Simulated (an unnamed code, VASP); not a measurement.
# Two plane-wave programs on CdF2

File POSCAR:

```
CdF2
1.0
    0.0000000000      2.6825809990      2.6825809990
    2.6825809990      0.0000000000      2.6825809990
    2.6825809990      2.6825809990      0.0000000000
Cd F
1 2
Direct
    0.0000000000      0.0000000000      0.0000000000
    0.2500000000      0.2500000000      0.2500000000
    0.7500000000      0.7500000000      0.7500000000
```

Contents of INCAR.step1:

```
PREC = Accurate
ENCUT = 520
EDIFF = 1E-5
ISMEAR = 0
SIGMA = 0.01
LREAL = F
LASPH = T
NELM = 60
ALGO = Normal
ISIF = 2
LWAVE = T
GGA = PE
NBANDS = 20
```

The input INCAR.step2:

```
PREC = Accurate
ENCUT = 520
EDIFF = 1E-7
ISMEAR = 0
SIGMA = 0.01
LREAL = F
LASPH = T
NELM = 60
ALGO = Normal
ISIF = 2
LWAVE = F
LCHARG = T
GGA = PE
LHFCALC = T
HFSCREEN = 0.2079
PRECFOCK = Normal
LELF = T
LVHAR = T
ISTART = 1
NBANDS = 20
```

File KPOINTS:

```
Automatic mesh
0
Gamma
  4 4 4
```

Input for the unnamed code:

```yaml
crystal:
  lattice:
    - [0.0, 2.682580999, 2.682580999]
    - [2.682580999, 0.0, 2.682580999]
    - [2.682580999, 2.682580999, 0.0]
  atoms:
    - { symbol: Cd, position: [0.0, 0.0, 0.0] }
    - { symbol: F, position: [0.25, 0.25, 0.25] }
    - { symbol: F, position: [0.75, 0.75, 0.75] }
kpoints:
  mp_grid: { grid: [4, 4, 4] }
hamiltonian:
  xc: hse06
scf:
  occupations: { method: fixed }
  n_extra_bands: 4
output:
  forces: true
  stress: true
  eigenvalues: true
```

Alike in both runs: task single point; functional HSE06; k mesh 4 × 4 × 4; no spin polarisation.

```csv
,VASP,unnamed code
version,VASP 6.6.1,unnamed code
potentials or method,"VASP PAW PBE potentials, release 64 (Cd, F)","plane waves, PAW"
plane-wave cutoff (eV),520,420
occupations,"gaussian, width 0.01 eV",fixed
valence electrons in the cell,26,34
```

The unnamed code gave:

```
gap on the k mesh at the Fermi level (eV) : 5.26
pressure (GPa)                            : 3.2
```

Task: Which values does VASP return?

Result: gap on the k mesh at the Fermi level (eV): 5.21; pressure (GPa): 4.2.

VASP's potentials hold 26 valence electrons a cell and the unnamed code's 34, so a difference there can come from the potentials and not from the codes. The unnamed code's warnings: stress exchange threshold loose, stress scf threshold loose.

The k mesh is coarse, so the values compare programs but aren't converged.

How long it took:

|  | unnamed code | VASP |
| --- | --- | --- |
| wall time | 6.2 s | not given |
| run on | 4 threads | 1 core |
| processor | Arm Neoverse N1 | Intel Xeon Platinum 8259CL (Skylake/Cascade Lake) |
| launch command | `dft run input.yaml --threads 4 --pin off --max-ram 3686MiB --backend cpu --events-out ev --progress --plain --runs-dir out` | `mpirun -np 1 vasp_std > vasp.out` |

Each run was timed once on a host shared with other jobs, which can slow it. A run may also have computed things that aren't shown. The unnamed code was a development build. These times show the scale of the cost.
